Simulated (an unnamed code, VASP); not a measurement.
Be in VASP and in the unnamed code

File INCAR:

```
SYSTEM = Be
PREC = Accurate
ENCUT = 520
EDIFF = 1E-6
ISMEAR = 0
SIGMA = 0.1
LREAL = .False.
LASPH = .True.
NELM = 60
ALGO = Normal
ISIF = 2
LWAVE = .False.
LCHARG = .False.
GGA = PE
NBANDS = 7
```

Contents of KPOINTS:

```
regular mesh
0
Gamma
  8 8 8
  0 0 0
```

POSCAR

```
Be
1.0
    1.9732490200      0.0000000000      0.0000000000
    0.0000000000      1.9732490200      0.0000000000
    0.0000000000      0.0000000000      2.4226873100
Be
1
Direct
    0.5000000000      0.5000000000      0.5000000000
```

Input for the unnamed code:

```yaml
crystal:
  lattice:
    - [1.97324902, 0.0, 0.0]
    - [0.0, 1.97324902, 0.0]
    - [0.0, 0.0, 2.42268731]
  atoms:
    - { symbol: Be, position: [0.5, 0.5, 0.5] }
basis:
  ecutwfc: 420
kpoints:
  mp_grid: { grid: [8, 8, 8] }
hamiltonian:
  xc: pbe
scf:
  occupations: { method: gaussian, width: 0.1 }
  lower_state_search: "off"
output:
  forces: true
  stress: true
  eigenvalues: true
```

Alike in both runs: task single point; functional PBE; k mesh 8 × 8 × 8; occupations gaussian, width 0.1 eV; no spin polarisation.

```csv
,VASP,unnamed code
version,VASP 6.6.1,unnamed code
potentials or method,"VASP PAW PBE potentials, release 64 (Be)","scalar-relativistic, plane waves, PAW"
plane-wave cutoff (eV),520,420
valence electrons in the cell,2,2
```

```csv
,VASP,unnamed code,unnamed code less VASP
gap on the k mesh at the Fermi level (eV),none,none,-
pressure (GPa),9.5,9.4,-0.09
"traceless stress, the component that is largest in VASP (GPa)",3.20,3.36,+0.162
```

A gap of «none» marks a metal or a gap that the smearing closes.

The k mesh is coarse, so the values compare programs but aren't converged.

Run times:

|  | VASP | unnamed code |
| --- | --- | --- |
| wall time | not given | 0.28 s |
| run on | 1 core | 1 thread |
| processor | Intel Xeon 8259CL | AMD EPYC 9R45 (Zen 5) |
| launch command | `mpirun -np 1 vasp_std > vasp.out` | `dft run input.yaml --threads 1 --pin off --max-ram 2048MiB --backend cpu --events-out ev --progress --plain --runs-dir out` |

Each time is that of a single run on a host shared with other jobs, which can slow it. A time includes anything else that the run computed. The unnamed code was a development build. These times show the scale of the cost.
